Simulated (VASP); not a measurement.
# NbP2 (Fm-3m) in VASP: single point with PBE

Aim: the single point of NbP2 with PBE.

Everything below comes from runs of VASP 6.6.1. Logs are shortened: lines on timing, memory, paths and dates and some standing lists are left out, and cuts for length are marked.

## (1) The cell of the first run

It takes space group Fm-3m (No. 225, cubic). The conventional cell has a = 6.033 Å, b = 6.033 Å, c = 6.033 Å, α = 90.00°, β = 90.00°, γ = 90.00°. Within 3.4 Å of Nb (site symmetry m-3m) lie 8 P at 2.61 Å. Within 3.4 Å of P (site symmetry -43m) lie 4 Nb at 2.61 Å and 6 P at 3.02 Å.

## (2) Single point, PBE

INCAR reads:

```
SYSTEM = NbP2
ALGO = Normal
EDIFF = 1E-7
ENCUT = 520
GGA = PE
ISIF = 2
ISMEAR = 0
LASPH = .True.
LCHARG = .False.
LREAL = .False.
LWAVE = .False.
NBANDS = 18
NELM = 60
PREC = Accurate
SIGMA = 0.1
```

KPOINTS reads:

```
k-points
0
Gamma
  6 6 6
  0 0 0
```

POSCAR reads:

```
NbP2
1.0
    0.0000000000      3.0163542267      3.0163542267
    3.0163542267      0.0000000000      3.0163542267
    3.0163542267      3.0163542267      0.0000000000
Nb P
1 2
Direct
    0.0000000000      0.0000000000      0.0000000000
    0.2500000000      0.2500000000      0.2500000000
    0.7500000000      0.7500000000      0.7500000000
```

Potentials or basis: VASP PAW PBE potentials, release 64 (Nb_sv, P).

Command:

```sh
$ cat potpaw_PBE.64/Nb_sv/POTCAR potpaw_PBE.64/P/POTCAR > POTCAR
$ mpirun -np 1 vasp_std > vasp.out
```

OUTCAR:

```text
SYSTEM = NbP2
   EDIFF = 1E-7
   ENCUT = 520
   GGA = PE
   ISIF = 2
   ISMEAR = 0
   LASPH = .True.
   LREAL = .False.
   NELM = 60
   PREC = Accurate

 ion  position               nearest neighbor table
   1  0.000  0.000  0.000-   2 2.61   3 2.61   3 2.61   3 2.61   3 2.61   2 2.61   2 2.61   2 2.61

   2  0.250  0.250  0.250-   1 2.61   1 2.61   1 2.61   1 2.61
   3  0.750  0.750  0.750-   1 2.61   1 2.61   1 2.61   1 2.61

  LATTYP: Found a face centered cubic cell.
 ALAT       =     6.0327084534

  Lattice vectors:

 A1 = (   0.0000000000,   3.0163542267,   3.0163542267)
 A2 = (   3.0163542267,   0.0000000000,   3.0163542267)
 A3 = (   3.0163542267,   3.0163542267,   0.0000000000)

Analysis of symmetry for initial positions (statically):
=====================================================================
 Subroutine PRICEL returns:
 Original cell was already a primitive cell.

 Routine SETGRP: Setting up the symmetry group for a
 face centered cubic supercell.

 Subroutine GETGRP returns: Found 48 space group operations
 (whereof 48 operations were pure point group operations)
 out of a pool of 48 trial point group operations.

The static configuration has the point symmetry O_h .

Analysis of symmetry for dynamics (positions and initial velocities):
=====================================================================
 Subroutine PRICEL returns:
 Original cell was already a primitive cell.

 Routine SETGRP: Setting up the symmetry group for a
 face centered cubic supercell.

 Subroutine GETGRP returns: Found 48 space group operations
 (whereof 48 operations were pure point group operations)
 out of a pool of 48 trial point group operations.

The dynamic configuration has the point symmetry O_h .

 Subroutine INISYM returns: Found 48 space group operations
 (whereof 48 operations are pure point group operations),
 and found     1 'primitive' translations

----------------------------------------------------------------------------------------

                                     Primitive cell

  volume of cell :      54.8880

  direct lattice vectors                    reciprocal lattice vectors
     0.000000000  3.016354227  3.016354227    -0.165763025  0.165763025  0.165763025
     3.016354227  0.000000000  3.016354227     0.165763025 -0.165763025  0.165763025
     3.016354227  3.016354227  0.000000000     0.165763025  0.165763025 -0.165763025

  length of vectors
     4.265769056  4.265769056  4.265769056     0.287109981  0.287109981  0.287109981

  position of ions in fractional coordinates (direct lattice)
     0.000000000  0.000000000  0.000000000
     0.250000000  0.250000000  0.250000000
     0.750000000  0.750000000  0.750000000

  ion indices of the primitive-cell ions
   primitive index   ion index
                 1           1
                 2           2
                 3           3

----------------------------------------------------------------------------------------

 KPOINTS: k-points

Automatic generation of k-mesh.
 Grid dimensions read from file:
 generate k-points for:    6    6    6

 Generating k-lattice:

  Cartesian coordinates                     Fractional coordinates (reciprocal lattice)
    -0.027627171  0.027627171  0.027627171     0.166666667  0.000000000  0.000000000
     0.027627171 -0.027627171  0.027627171     0.000000000  0.166666667  0.000000000
     0.027627171  0.027627171 -0.027627171     0.000000000  0.000000000  0.166666667

  Length of vectors
     0.047851663  0.047851663  0.047851663

  Shift w.r.t. Gamma in fractional coordinates (k-lattice)
     0.000000000  0.000000000  0.000000000

 Subroutine IBZKPT returns following result:
 ===========================================

 Found     16 irreducible k-points:

 Following reciprocal coordinates:
            Coordinates               Weight
  0.000000  0.000000  0.000000      1.000000
  0.166667  0.000000  0.000000      8.000000
  0.333333  0.000000  0.000000      8.000000
  0.500000  0.000000  0.000000      4.000000
  0.166667  0.166667  0.000000      6.000000
  0.333333  0.166667  0.000000     24.000000
[... 8 lines left out ...]
 -0.333333  0.333333  0.166667     24.000000
 -0.333333  0.500000  0.166667     12.000000
   k-points           NKPTS =     16   k-points in BZ     NKDIM =     16   number of bands    NBANDS=     18
   number of dos      NEDOS =    301   number of ions     NIONS =      3
   total plane-waves  NPLWV =  32768
   dimension x,y,z NGX =    32 NGY =   32 NGZ =   32
   dimension x,y,z NGXF=    64 NGYF=   64 NGZF=   64
   ions per type =               1   2
   NGX,Y,Z   is equivalent  to a cutoff of  12.47, 12.47, 12.47 a.u.
   NGXF,Y,Z  is equivalent  to a cutoff of  24.94, 24.94, 24.94 a.u.
 SYSTEM =  NbP2
   PREC   = accura    normal or accurate (medium, high low for compatibility)
   ISTART =      0    job   : 0-new  1-cont  2-samecut
   ICHARG =      2    charge: 1-file 2-atom 10-const
   ISPIN  =      1    spin polarized calculation?
   LNONCOLLINEAR =      F non collinear calculations
   LSORBIT =      F    spin-orbit coupling
   LASPH  =      T    aspherical Exc in radial PAW
   ENCUT  =  520.0 eV  38.22 Ry    6.18 a.u.   7.93  7.93  7.93*2*pi/ulx,y,z
   NELM   =     60;   NELMIN=  2; NELMDL= -5     # of ELM steps
   EDIFF  = 0.1E-06   stopping-criterion for ELM
   LREAL  =      F    real-space projection
   EDIFFG = 0.1E-05   stopping-criterion for IOM
   NSW    =      0    number of steps for IOM
   IBRION =     -1    ionic relax: 0-MD 1-quasi-New 2-CG
   NFREE  =      0    steps in history (QN), initial steepest desc. (CG)
   ISIF   =      2    stress and relaxation
   ISYM   =      2    0-nonsym 1-usesym 2-fastsym
   POTIM  = 0.5000    time-step for ionic-motion
   TEBEG  =    0.0;   TEEND  =   0.0 temperature during run
   PSTRESS=    0.0 pullay stress
   NELECT =      23.0000    total number of electrons
   NUPDOWN=      -1.0000    fix difference up-down
   EMIN   =  10.00;   EMAX   =-10.00  energy-range for DOS
   EFERMI =   0.00;   METHOD = LEGACY
   ISMEAR =     0;   SIGMA  =   0.10  broadening in eV -4-tet -1-fermi 0-gaus
   EFERMI_NEDOS =   21; number of points for ismear=-14 and -15
   IALGO  =     38    algorithm
   IMIX   =      4    mixing-type and parameters
     AMIX     =   0.40;   BMIX     =  1.00
     AMIX_MAG =   1.60;   BMIX_MAG =  1.00
  volume/ion in A,a.u.               =      18.30       123.47
  Fermi-wavevector in a.u.,A,eV,Ry     =   1.225063  2.315033 20.419344  1.500779
  Thomas-Fermi vector in A             =   2.360115
   LORBIT       =      0    0 simple, 1 ext, 2 COOP (PROOUT), +10 PAW based schemes
   GGA     = PE    functional components
   LHFCALC =     F    Hartree Fock is set to
   AEXX    =    0.0000 exact exchange contribution
   IVDW    =     0    specifies the selected vdW correction
   LEPSILON=     F    determine dielectric tensor
   LRPA    =     F    only Hartree local field effects (RPA)
 non-spin polarized calculation
 Gauss-broadening in eV      SIGMA  =   0.10
  energy-cutoff  :      520.00
  volume of cell :       54.89
 maximum number of plane-waves:      1492
   NGX = 15   NGY = 15   NGZ = 15

 number of electron      22.9999999 magnetization

 Free energy of the ion-electron system (eV)
  ---------------------------------------------------
  ext. energy  EPLUGINS =         0.00000000
  ---------------------------------------------------
  free energy    TOTEN  =       -21.09040188 eV

  energy without entropy =      -21.07864272  energy(sigma->0) =      -21.08452230

 E-fermi :   8.2797     XC(G=0): -10.8353

 val. band max:        8.2691582187   @ k =  -0.1667   0.1667   0.0000
 cond. band min:       8.3294558705   @ k =  -0.3333   0.1667   0.0000
 fundamental gap:      0.0602976518
 Fermi energy:         8.2797212438

 k-point     1 :       0.0000    0.0000    0.0000
  band No.  band energies     occupation
      1     -47.0675      2.00000
      2     -23.1459      2.00000
      3     -23.1459      2.00000
      4     -23.1459      2.00000
      5      -4.6281      2.00000
      6       1.1784      2.00000
[... 10 lines left out ...]
     17      13.0042      0.00000
     18      13.7069      0.00000

 k-point     2 :       0.1667    0.0000    0.0000
  band No.  band energies     occupation
      1     -47.0670      2.00000
      2     -23.1583      2.00000
      3     -23.1477      2.00000
      4     -23.1477      2.00000
      5      -4.3167      2.00000
      6       0.1734      2.00000
[... 10 lines left out ...]
     17      12.5246      0.00000
     18      14.6923      0.00000

 k-point     3 :       0.3333    0.0000    0.0000
  band No.  band energies     occupation
      1     -47.0660      2.00000
      2     -23.1828      2.00000
      3     -23.1514      2.00000
      4     -23.1514      2.00000
      5      -3.4954      2.00000
      6      -1.0942      2.00000
[... 10 lines left out ...]
     17      13.0876      0.00000
     18      15.9215      0.00000

 k-point     4 :       0.5000    0.0000    0.0000
  band No.  band energies     occupation
      1     -47.0656      2.00000
      2     -23.1949      2.00000
      3     -23.1532      2.00000
      4     -23.1532      2.00000
      5      -2.7065      2.00000
      6      -1.9351      2.00000
[... 207 lines left out ...]
      4     -23.1570      2.00000
      5      -2.8420      2.00000
      6      -1.4155      2.00000
[... 10 lines left out ...]
     17      13.1062      0.00000
     18      14.6409      0.00000

 k-point    15 :      -0.3333    0.3333    0.1667
  band No.  band energies     occupation
      1     -47.0651      2.00000
      2     -23.1846      2.00000
      3     -23.1729      2.00000
      4     -23.1595      2.00000
      5      -2.1518      2.00000
      6      -1.9236      2.00000
[... 10 lines left out ...]
     17      13.4347      0.00000
     18      15.3161      0.00000

 k-point    16 :      -0.3333    0.5000    0.1667
  band No.  band energies     occupation
      1     -47.0649      2.00000
      2     -23.1876      2.00000
      3     -23.1714      2.00000
      4     -23.1633      2.00000
      5      -2.0917      2.00000
      6      -1.7253      2.00000
[... 10 lines left out ...]
     17      13.9671      0.00000
     18      14.4934      0.00000

------------------------ aborting loop because EDIFF is reached ----------------------------------------

  FORCE on cell =-STRESS in cart. coord.  units (eV):
  Direction    XX          YY          ZZ          XY          YZ          ZX
  --------------------------------------------------------------------------------------
  -------------------------------------------------------------------------------------
  Total       -0.1692226     -0.1692226     -0.1692226      0.0000000      0.0000000     -0.0000000
  in kB       -4.9396002     -4.9396002     -4.9396002      0.0000000      0.0000000     -0.0000000
  external PRESSURE =      -4.9396002 kB  Pullay stress =       0.0000000 kB

 VOLUME and BASIS-vectors are now :
 -----------------------------------------------------------------------------
  energy-cutoff  :      520.00
  volume of cell :       54.89
      direct lattice vectors                 reciprocal lattice vectors
     0.000000000  3.016354227  3.016354227    -0.165763025  0.165763025  0.165763025
     3.016354227  0.000000000  3.016354227     0.165763025 -0.165763025  0.165763025
     3.016354227  3.016354227  0.000000000     0.165763025  0.165763025 -0.165763025

 POSITION                                       TOTAL-FORCE (eV/Angst)
 -----------------------------------------------------------------------------------
      0.00000      0.00000      0.00000         0.000000      0.000000      0.000000
      1.50818      1.50818      1.50818        -0.000000     -0.000000     -0.000000
      4.52453      4.52453      4.52453         0.000000      0.000000      0.000000
 -----------------------------------------------------------------------------------
    total drift:                                0.000000     -0.000000      0.000000

  FREE ENERGIE OF THE ION-ELECTRON SYSTEM (eV)
  ---------------------------------------------------
  free  energy   TOTEN  =       -21.0904018786 eV

  energy  without entropy=      -21.0786427164  energy(sigma->0) =      -21.08452230
```

It took 8.7 s on 1 thread of Intel Xeon 6975P-C (Granite Rapids), shared host; peak memory 0.17 GiB.

What came out:

| Quantity | Value |
| --- | --- |
| Free energy | -21.0904 eV |
| Pressure | -0.5 GPa |
